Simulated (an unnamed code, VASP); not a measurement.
One calculation of WS2, two programs

File INCAR:

```
SYSTEM = WS2
PREC = Accurate
ENCUT = 400
EDIFF = 1E-6
ISMEAR = 0
SIGMA = 0.04
LREAL = .False.
LASPH = .True.
NELM = 120
ALGO = Normal
ISIF = 2
LWAVE = .False.
LCHARG = .False.
LDIPOL = .True.
IDIPOL = 3
DIPOL = 0.5 0.5 0.591
GGA = PS
IVDW = 13
NBANDS = 49
GGA_COMPAT = .False.
NELMDL = -8
```

Contents of KPOINTS:

```
regular mesh
0
Gamma
  9 9 1
  0 0 0
```

The input POSCAR:

```
WS2
1.0
    0.0000000285      5.4225969187      0.0000000000
   -4.6961067004     -2.7112984347      0.0000000000
    0.0000000000      0.0000000000     32.4420952135
S W
6 3
Direct
    0.8333333333      0.1666666667      0.5416384540
    0.5000000000      0.5000000000      0.5415286889
    0.1666666667      0.8333333333      0.5436413330
    0.8333333333      0.1666666667      0.6400616265
    0.5000000000      0.5000000000      0.6401569669
    0.1666666667      0.8333333333      0.6398957112
    0.1673556232      0.4995707420      0.5917023450
    0.8322151187      0.8326443768      0.5917023450
    0.5004292580      0.1677848813      0.5917023450
```

Input for the unnamed code:

```yaml
crystal:
  lattice:
    - [2.85e-08, 5.4225969187, 0.0]
    - [-4.6961067004, -2.7112984347, 0.0]
    - [0.0, 0.0, 32.4420952135]
  atoms:
    - { symbol: S, position: [0.8333333333, 0.1666666667, 0.541638454] }
    - { symbol: S, position: [0.5, 0.5, 0.5415286889] }
    - { symbol: S, position: [0.1666666667, 0.8333333333, 0.543641333] }
    - { symbol: W, position: [0.1673556232, 0.499570742, 0.591702345] }
    - { symbol: W, position: [0.8322151187, 0.8326443768, 0.591702345] }
    - { symbol: W, position: [0.500429258, 0.1677848813, 0.591702345] }
    - { symbol: S, position: [0.8333333333, 0.1666666667, 0.6400616265] }
    - { symbol: S, position: [0.5, 0.5, 0.6401569669] }
    - { symbol: S, position: [0.1666666667, 0.8333333333, 0.6398957112] }
basis:
  ecutwfc: 420
kpoints:
  mp_grid: { grid: [9, 9, 1] }
hamiltonian:
  xc: pbesol
  dispersion: d4
  pseudopotentials: { kind: paw, paw: { folder: soft_1 } }
scf:
  occupations: { method: gaussian, width: 0.04 }
  n_extra_bands: 9
  max_iter: 160
output:
  forces: true
  eigenvalues: true
  write_density: true
  write_potential: true
  elf: true
  volumetric_format: npy
efield:
  axis: 3
  dipole_correction: true
```

Alike in both runs: task single point; functional PBEsol; dispersion D4; k mesh 9 × 9 × 1; occupations gaussian, width 0.04 eV; no spin polarisation.

|  | VASP | unnamed code |
| --- | --- | --- |
| version | VASP 6.6.1 | unnamed code |
| potentials or method | VASP PAW PBE potentials, release 64 (S, W_sv), cutoff 400 eV | scalar-relativistic, plane waves, PAW |
| valence electrons in the cell | 78 | 78 |

|  | VASP | unnamed code | unnamed code less VASP |
| --- | --- | --- | --- |
| gap on the k mesh at the Fermi level (eV) | 1.96 | 1.96 | 0.000 |
| least direct gap on the mesh (eV) | 2.05 | 2.04 | -0.003 |
| rms of the force components (eV/Å) | 0.311 | 0.314 | +0.0036 |

VASP's potentials were made for PBE, not for PBEsol, and the unnamed code warns of the same on its side.

Neither program's run includes spin-orbit coupling.

Cost of the runs:

|  | unnamed code | VASP |
| --- | --- | --- |
| wall time | 27 s | not given |
| run on | 2 threads | 1 core |
| processor | AMD EPYC 7R13 (Zen 3) | Intel Xeon 6975P-C (Granite Rapids) |
| launch command | `dft run input.yaml --threads 2 --pin off --max-ram 32768MiB --backend cpu --events-out ev --progress --plain --runs-dir out` | `mpirun -np 1 vasp_std > vasp.out` |

Each time is that of a single run on a host shared with other jobs, which can slow it. A run may also have computed things that aren't shown. The unnamed code was a development build.
